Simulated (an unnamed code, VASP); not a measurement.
## Two plane-wave programs on GaS3

```
Ga S
1.0
    -2.93887    2.93887    2.93887
     2.93887   -2.93887    2.93887
     2.93887    2.93887   -2.93887
Ga S
1 3
Direct
  0.00000 0.00000 0.00000
  0.00000 0.50000 0.50000
  0.50000 0.00000 0.50000
  0.50000 0.50000 0.00000
```

Alike in both runs: task relaxation of cell and atoms; functional PBE; k mesh 4 × 4 × 4; occupations gaussian, width 0.1 eV; no spin polarisation.

|  | VASP | unnamed code |
| --- | --- | --- |
| version | VASP 6.6.1 | unnamed code |
| potentials or method | VASP PAW PBE potentials, release 64 (Ga_d, S), cutoff 600 eV | scalar-relativistic, plane waves, PAW |
| valence electrons in the cell | 31 | 31 |

```tsv
	VASP	unnamed code	unnamed code less VASP
gap on the k mesh at the Fermi level, each at its own relaxed structure (eV)	none	none	-
relaxed volume (Å³/atom)	17.88	17.83	-0.049
relaxed cell length with the largest relative difference (Å)	4.529	4.525	-0.0041
```

A gap of «none» marks a metal or a gap that the smearing closes.

The k mesh is coarse, so the values compare programs but aren't converged. Noted on VASP's run: the volume moved by over 15 %.

How long it took:

|  | VASP | unnamed code |
| --- | --- | --- |
| wall time | not given | 4 s |
| run on | 1 core | 1 thread |
| processor | Intel Xeon 6975P-C (Granite Rapids) | Intel Xeon 6975P-C (Granite Rapids) |
| launch command | `mpirun -np 1 vasp_std > vasp.out` | `dft run input.yaml --threads 1 --pin off --max-ram 2560MiB --backend cpu --events-out ev --progress --plain --runs-dir out` |

Each run was timed once on a host shared with other jobs, which can slow it. The unnamed code's time covers its whole relaxation, of 6 steps. The unnamed code was a development build. These times show the scale of the cost.
